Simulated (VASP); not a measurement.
# GaCuC4N4 (P-43m) in VASP: notebook

GaCuC4N4 is run at these levels: PBE; tasks: relaxation of cell and atoms, single point.

Everything below comes from runs of VASP 6.6.1. Logs are shortened: lines on timing, memory, paths and dates and some standing lists are left out, and cuts for length are marked.

## Step 1: The cell of the first run

Symmetry: P-43m, No. 215, cubic system. The conventional cell has a = 5.863 Å, b = 5.863 Å, c = 5.863 Å, α = 90.00°, β = 90.00°, γ = 90.00°. Within 2.6 Å of Ga (site symmetry -43m) lie 4 C at 1.97 Å. Cu (site symmetry -43m) has 4 N at 1.95 Å within 2.6 Å. C (site symmetry 3m) has 1 N at 1.16 Å within 1.6 Å. Within 1.6 Å of N (site symmetry 3m) lie 1 C at 1.16 Å.

## Step 2: Relaxation of cell and atoms, PBE

INCAR

```
SYSTEM = GaCuC4N4
  PREC = Accurate
  ENCUT = 600
  EDIFF = 1E-6
  ISMEAR = 0
  SIGMA = 0.02
  LREAL = .False.
  LASPH = .True.
  NELM = 100
  ALGO = Normal
  ISIF = 3
  LWAVE = .False.
  LCHARG = .False.
  GGA = PE
  IBRION = 2
  NSW = 100
  EDIFFG = -0.01
```

KPOINTS

```
Automatic mesh
0
Gamma
  4 4 4
  0 0 0
```

POSCAR

```
GaCuC4N4
1.0
    5.8628444780      0.0000000000      0.0000000000
    0.0000000000      5.8628444780      0.0000000000
    0.0000000000      0.0000000000      5.8628444780
Ga Cu C N
1 1 4 4
Direct
    0.0000000000      0.0000000000      0.0000000000
    0.5000000000      0.5000000000      0.5000000000
    0.1935748621      0.1935748621      0.1935748621
    0.1935748621      0.8064251379      0.8064251379
    0.8064251379      0.1935748621      0.8064251379
    0.8064251379      0.8064251379      0.1935748621
    0.3080536852      0.3080536852      0.3080536852
    0.3080536852      0.6919463148      0.6919463148
    0.6919463148      0.3080536852      0.6919463148
    0.6919463148      0.6919463148      0.3080536852
```

Potentials or basis: VASP PAW PBE potentials, release 64 (Ga_d, Cu, C, N).

Started as:

```bash
$ cat potpaw_PBE.64/Ga_d/POTCAR potpaw_PBE.64/Cu/POTCAR potpaw_PBE.64/C/POTCAR potpaw_PBE.64/N/POTCAR > POTCAR
$ mpirun -np 1 vasp_std > vasp.out
```

OUTCAR:

```text
SYSTEM = GaCuC4N4
   PREC = Accurate
   ENCUT = 600
   EDIFF = 1E-6
   ISMEAR = 0
   LREAL = .False.
   LASPH = .True.
   NELM = 100
   ISIF = 3
   GGA = PE
   IBRION = 2
   NSW = 100
   EDIFFG = -0.01

 ion  position               nearest neighbor table
   1  0.000  0.000  0.000-   3 1.97   4 1.97   5 1.97   6 1.97
   2  0.500  0.500  0.500-   7 1.95   8 1.95   9 1.95  10 1.95
   3  0.194  0.194  0.194-   7 1.16   1 1.97
   4  0.194  0.806  0.806-   8 1.16   1 1.97
   5  0.806  0.194  0.806-   9 1.16   1 1.97
   6  0.806  0.806  0.194-  10 1.16   1 1.97
   7  0.308  0.308  0.308-   3 1.16   2 1.95
   8  0.308  0.692  0.692-   4 1.16   2 1.95
   9  0.692  0.308  0.692-   5 1.16   2 1.95
  10  0.692  0.692  0.308-   6 1.16   2 1.95

  LATTYP: Found a simple cubic cell.
 ALAT       =     5.8628444780

  Lattice vectors:

 A1 = (   5.8628444780,   0.0000000000,   0.0000000000)
 A2 = (   0.0000000000,   5.8628444780,   0.0000000000)
 A3 = (   0.0000000000,   0.0000000000,   5.8628444780)

Analysis of symmetry for initial positions (statically):
=====================================================================
 Subroutine PRICEL returns:
 Original cell was already a primitive cell.

 Routine SETGRP: Setting up the symmetry group for a
 simple cubic supercell.

 Subroutine GETGRP returns: Found 24 space group operations
 (whereof 24 operations were pure point group operations)
 out of a pool of 48 trial point group operations.

The static configuration has the point symmetry T_d .

Analysis of symmetry for dynamics (positions and initial velocities):
=====================================================================
 Subroutine PRICEL returns:
 Original cell was already a primitive cell.

 Routine SETGRP: Setting up the symmetry group for a
 simple cubic supercell.

 Subroutine GETGRP returns: Found 24 space group operations
 (whereof 24 operations were pure point group operations)
 out of a pool of 48 trial point group operations.

The dynamic configuration has the point symmetry T_d .

 Subroutine INISYM returns: Found 24 space group operations
 (whereof 24 operations are pure point group operations),
 and found     1 'primitive' translations

----------------------------------------------------------------------------------------

                                     Primitive cell

  volume of cell :     201.5232

  direct lattice vectors                    reciprocal lattice vectors
     5.862844478  0.000000000  0.000000000     0.170565671  0.000000000  0.000000000
     0.000000000  5.862844478  0.000000000     0.000000000  0.170565671  0.000000000
     0.000000000  0.000000000  5.862844478     0.000000000  0.000000000  0.170565671

  length of vectors
     5.862844478  5.862844478  5.862844478     0.170565671  0.170565671  0.170565671

  position of ions in fractional coordinates (direct lattice)
     0.000000000  0.000000000  0.000000000
     0.500000000  0.500000000  0.500000000
     0.193574862  0.193574862  0.193574862
     0.193574862  0.806425138  0.806425138
     0.806425138  0.193574862  0.806425138
     0.806425138  0.806425138  0.193574862
     0.308053685  0.308053685  0.308053685
     0.308053685  0.691946315  0.691946315
     0.691946315  0.308053685  0.691946315
     0.691946315  0.691946315  0.308053685

  ion indices of the primitive-cell ions
   primitive index   ion index
                 1           1
                 2           2
                 3           3
                 4           4
                 5           5
                 6           6
                 7           7
                 8           8
                 9           9
                10          10

----------------------------------------------------------------------------------------

 KPOINTS: Automatic mesh

Automatic generation of k-mesh.
 Grid dimensions read from file:
 generate k-points for:    4    4    4

 Generating k-lattice:

  Cartesian coordinates                     Fractional coordinates (reciprocal lattice)
     0.042641418  0.000000000  0.000000000     0.250000000  0.000000000  0.000000000
     0.000000000  0.042641418  0.000000000     0.000000000  0.250000000  0.000000000
     0.000000000  0.000000000  0.042641418     0.000000000  0.000000000  0.250000000

  Length of vectors
     0.042641418  0.042641418  0.042641418

  Shift w.r.t. Gamma in fractional coordinates (k-lattice)
     0.000000000  0.000000000  0.000000000

 Subroutine IBZKPT returns following result:
 ===========================================

 Found     10 irreducible k-points:

 Following reciprocal coordinates:
            Coordinates               Weight
  0.000000  0.000000  0.000000      1.000000
  0.250000  0.000000  0.000000      6.000000
  0.500000  0.000000  0.000000      3.000000
  0.250000  0.250000  0.000000     12.000000
  0.500000  0.250000  0.000000     12.000000
  0.500000  0.500000  0.000000      3.000000
  0.250000  0.250000  0.250000      8.000000
  0.500000  0.250000  0.250000     12.000000
  0.500000  0.500000  0.250000      6.000000
  0.500000  0.500000  0.500000      1.000000
   k-points           NKPTS =     10   k-points in BZ     NKDIM =     10   number of bands    NBANDS=     36
   number of dos      NEDOS =    301   number of ions     NIONS =     10
   total plane-waves  NPLWV = 110592
   dimension x,y,z NGX =    48 NGY =   48 NGZ =   48
   dimension x,y,z NGXF=    96 NGYF=   96 NGZF=   96
   ions per type =               1   1   4   4
   NGX,Y,Z   is equivalent  to a cutoff of  13.61, 13.61, 13.61 a.u.
   NGXF,Y,Z  is equivalent  to a cutoff of  27.22, 27.22, 27.22 a.u.
 SYSTEM =  GaCuC4N4
   PREC   = accura    normal or accurate (medium, high low for compatibility)
   ISTART =      0    job   : 0-new  1-cont  2-samecut
   ICHARG =      2    charge: 1-file 2-atom 10-const
   ISPIN  =      1    spin polarized calculation?
   LNONCOLLINEAR =      F non collinear calculations
   LSORBIT =      F    spin-orbit coupling
   LASPH  =      T    aspherical Exc in radial PAW
   ENCUT  =  600.0 eV  44.10 Ry    6.64 a.u.  11.71 11.71 11.71*2*pi/ulx,y,z
   NELM   =    100;   NELMIN=  2; NELMDL= -5     # of ELM steps
   EDIFF  = 0.1E-05   stopping-criterion for ELM
   LREAL  =      F    real-space projection
   EDIFFG = -.1E-01   stopping-criterion for IOM
   NSW    =    100    number of steps for IOM
   IBRION =      2    ionic relax: 0-MD 1-quasi-New 2-CG
   NFREE  =      1    steps in history (QN), initial steepest desc. (CG)
   ISIF   =      3    stress and relaxation
   ISYM   =      2    0-nonsym 1-usesym 2-fastsym
   POTIM  = 0.5000    time-step for ionic-motion
   TEBEG  =    0.0;   TEEND  =   0.0 temperature during run
   PSTRESS=    0.0 pullay stress
   NELECT =      60.0000    total number of electrons
   NUPDOWN=      -1.0000    fix difference up-down
   EMIN   =  10.00;   EMAX   =-10.00  energy-range for DOS
   EFERMI =   0.00;   METHOD = LEGACY
   ISMEAR =     0;   SIGMA  =   0.02  broadening in eV -4-tet -1-fermi 0-gaus
   EFERMI_NEDOS =   21; number of points for ismear=-14 and -15
   IALGO  =     38    algorithm
   IMIX   =      4    mixing-type and parameters
     AMIX     =   0.40;   BMIX     =  1.00
     AMIX_MAG =   1.60;   BMIX_MAG =  1.00
  volume/ion in A,a.u.               =      20.15       135.99
  Fermi-wavevector in a.u.,A,eV,Ry     =   1.093160  2.065772 16.258931  1.194998
  Thomas-Fermi vector in A             =   2.229439
   LORBIT       =      0    0 simple, 1 ext, 2 COOP (PROOUT), +10 PAW based schemes
   GGA     = PE    functional components
   LHFCALC =     F    Hartree Fock is set to
   AEXX    =    0.0000 exact exchange contribution
   IVDW    =     0    specifies the selected vdW correction
   LEPSILON=     F    determine dielectric tensor
   LRPA    =     F    only Hartree local field effects (RPA)
 conjugate gradient relaxation of ions
 non-spin polarized calculation
 Gauss-broadening in eV      SIGMA  =   0.02
  energy-cutoff  :      600.00
  volume of cell :      201.52
 maximum number of plane-waves:      6776
 NGX is ok and might be reduce to    48

--------------------------------------- Ionic step        1  -------------------------------------------

 number of electron      59.9999992 magnetization

 Free energy of the ion-electron system (eV)
  ---------------------------------------------------
  ext. energy  EPLUGINS =         0.00000000
  ---------------------------------------------------
  free energy    TOTEN  =       -73.67912985 eV

  energy without entropy =      -73.67912985  energy(sigma->0) =      -73.67912985

------------------------ aborting loop because EDIFF is reached ----------------------------------------

  FORCE on cell =-STRESS in cart. coord.  units (eV):
  Direction    XX          YY          ZZ          XY          YZ          ZX
  --------------------------------------------------------------------------------------
  -------------------------------------------------------------------------------------
  Total        0.5132657      0.5132657      0.5132657     -0.0000000      0.0000000      0.0000000
  in kB        4.0806344      4.0806344      4.0806344     -0.0000000      0.0000000      0.0000000
  external PRESSURE =       4.0806344 kB  Pullay stress =       0.0000000 kB
[... 117 lines left out ...]
  energy  without entropy=      -73.6819118092  energy(sigma->0) =      -73.68191181

--------------------------------------- Ionic step        4  -------------------------------------------

 number of electron      59.9999991 magnetization

 Free energy of the ion-electron system (eV)
  ---------------------------------------------------
  ext. energy  EPLUGINS =         0.00000000
  ---------------------------------------------------
  free energy    TOTEN  =       -73.68191432 eV

  energy without entropy =      -73.68191432  energy(sigma->0) =      -73.68191432

 E-fermi :  -0.7746     XC(G=0):  -7.2002

 val. band max:       -0.8866704351   @ k =   0.5000   0.5000   0.0000
 cond. band min:       2.2746103591   @ k =   0.2500   0.2500   0.2500
 fundamental gap:      3.1612807942
 Fermi energy:        -0.7745526716

 k-point     1 :       0.0000    0.0000    0.0000
  band No.  band energies     occupation
      1     -18.6745      2.00000
      2     -18.5430      2.00000
      3     -18.5430      2.00000
      4     -18.5430      2.00000
      5     -15.8875      2.00000
      6     -15.8875      2.00000
[... 416 lines left out ...]
  FREE ENERGIE OF THE ION-ELECTRON SYSTEM (eV)
  ---------------------------------------------------
  free  energy   TOTEN  =       -73.6819143248 eV

  energy  without entropy=      -73.6819143248  energy(sigma->0) =      -73.68191432

 reached required accuracy - stopping structural energy minimisation
```

It took 7.5 min on 1 thread of Oxide Virtual Turin-like, shared host; peak memory 0.36 GiB.

Results:

- Free energy: -73.6819 eV
- Relaxed volume: 20.16 Å³/atom
- Relaxed cell: a = 5.864 Å, b = 5.864 Å, c = 5.864 Å, α = 90.00°, β = 90.00°, γ = 90.00°
- Space group after relaxing (to 0.1 Å): P-43m (No. 215)
- Energy gained by relaxing: 0.3 meV/atom
- Ionic steps: 4
- Pressure after relaxing: 0.0 GPa
- Largest force after relaxing: 0.006 eV/Å
- Band gap on the k mesh: 3.16 eV (least direct gap 3.23 eV)

Forces in eV/Å, atoms in the order of the input:
```
Ga   0.000  0.000  0.000
Cu   0.000  0.000  0.000
C    0.003  0.003  0.003
C    0.003 -0.003 -0.003
C   -0.003  0.003 -0.003
C   -0.003 -0.003  0.003
N    0.001  0.001  0.001
N    0.001 -0.001 -0.001
N   -0.001  0.001 -0.001
N   -0.001 -0.001  0.001
```

Step by step:
```
step  energy change (eV)  largest force (eV/Å)  pressure (GPa)  volume (Å³)
   1              0.0000                0.4149            0.41       201.52
   2              0.3307                4.1703           -4.37       203.02
   3             -0.0028                0.0115           -0.03       201.64
   4             -0.0028                0.0057            0.00       201.64
```

Final structure:
```
Ga Cu C N
1.0
     5.86399    0.00000    0.00000
     0.00000    5.86399    0.00000
     0.00000    0.00000    5.86399
Ga Cu C N
1 1 4 4
Direct
  0.00000 0.00000 0.00000
  0.50000 0.50000 0.50000
  0.19342 0.19342 0.19342
  0.19342 0.80658 0.80658
  0.80658 0.19342 0.80658
  0.80658 0.80658 0.19342
  0.30821 0.30821 0.30821
  0.30821 0.69179 0.69179
  0.69179 0.30821 0.69179
  0.69179 0.69179 0.30821
```

A k mesh can miss the band edges.

## Step 3: Single point, PBE, collinear spin

This run uses another cell than the first one, of 20.11 Å³/atom.

INCAR

```
ALGO = Normal
EDIFF = 1E-7
ENCUT = 520
GGA = PE
ISIF = 2
ISMEAR = 0
ISPIN = 2
LASPH = True
LCHARG = False
LMAXMIX = 4
LORBIT = 11
LREAL = False
LWAVE = False
MAGMOM = 0 1 0 0 0 0 0 0 0 0
NBANDS = 45
NELM = 150
PREC = Accurate
SIGMA = 0.1
```

KPOINTS

```
k-points
0
Gamma
  4 4 4
```

POSCAR

```
GaCuC4N4
1.0
    5.8583731800      0.0000000000      0.0000000000
    0.0000000000      5.8583731800      0.0000000000
    0.0000000000      0.0000000000      5.8583731800
Ga Cu C N
1 1 4 4
Direct
    0.0000000000      0.0000000000      0.0000000000
    0.5000000000      0.5000000000      0.5000000000
    0.1868532600      0.1868532600      0.1868532600
    0.1868532600      0.8131467400      0.8131467400
    0.8131467400      0.1868532600      0.8131467400
    0.8131467400      0.8131467400      0.1868532600
    0.3021582700      0.3021582700      0.3021582700
    0.3021582700      0.6978417300      0.6978417300
    0.6978417300      0.3021582700      0.6978417300
    0.6978417300      0.6978417300      0.3021582700
```

Potentials or basis: VASP PAW PBE potentials, release 64 (Ga_d, Cu, C, N).

Started as:

```bash
$ cat potpaw_PBE.64/Ga_d/POTCAR potpaw_PBE.64/Cu/POTCAR potpaw_PBE.64/C/POTCAR potpaw_PBE.64/N/POTCAR > POTCAR
$ mpirun -np 1 vasp_std > vasp.out
```

Run time: 7.5 min. Hardware: 1 thread of Oxide Virtual Turin-like, shared host; peak memory 0.45 GiB.

The run converged. Its results:

| Property | Result |
| --- | --- |
| Free energy | -73.4493 eV |
| Pressure | 0.8 GPa |
| Largest force | 1.692 eV/Å |
| Band gap on the k mesh | 3.08 eV (least direct gap 3.14 eV) |
| Net moment | 0.00 μB per cell |
| Valence electrons inside the program's atomic spheres | Ga 12.08; Cu 9.91; C 2.64; N 3.84 |

Forces on the atoms (eV/Å):
```
Ga   0.000  0.000  0.000
Cu   0.000  0.000  0.000
C    0.977  0.977  0.977
C    0.977 -0.977 -0.977
C   -0.977  0.977 -0.977
C   -0.977 -0.977  0.977
N   -0.022 -0.022 -0.022
N   -0.022  0.022  0.022
N    0.022 -0.022  0.022
N    0.022  0.022 -0.022
```

Levels at points of the mesh, in eV from the valence-band top:
Spin up:
```tsv
k point	band 28	band 29	band 30	band 31	band 32	band 33
(0.00, 0.00, 0.00)	-0.18	-0.18	-0.18	3.10	3.10	3.10
(0.50, 0.00, 0.00)	-0.10	-0.02	-0.02	3.12	3.12	3.32
(0.50, 0.50, 0.00)	-0.11	0.00	0.00	3.32	3.37	3.37
(0.50, 0.50, 0.50)	-0.12	-0.12	-0.12	3.46	3.46	3.46
```
Spin down:
```csv
k point,band 27,band 28,band 29,band 30,band 31,band 32,band 33,band 34
"(0.00, 0.00, 0.00)",-0.67,-0.18,-0.18,-0.18,3.10,3.10,3.10,3.82
"(0.50, 0.00, 0.00)",-0.59,-0.10,-0.02,-0.02,3.12,3.12,3.32,3.65
"(0.50, 0.50, 0.00)",-0.59,-0.11,0.00,0.00,3.32,3.37,3.37,3.58
"(0.50, 0.50, 0.50)",-0.64,-0.12,-0.12,-0.12,3.46,3.46,3.46,3.89
```

Caveat: forces of over 1 eV/Å act on the atoms, so gaps and moduli don't describe the material at rest.
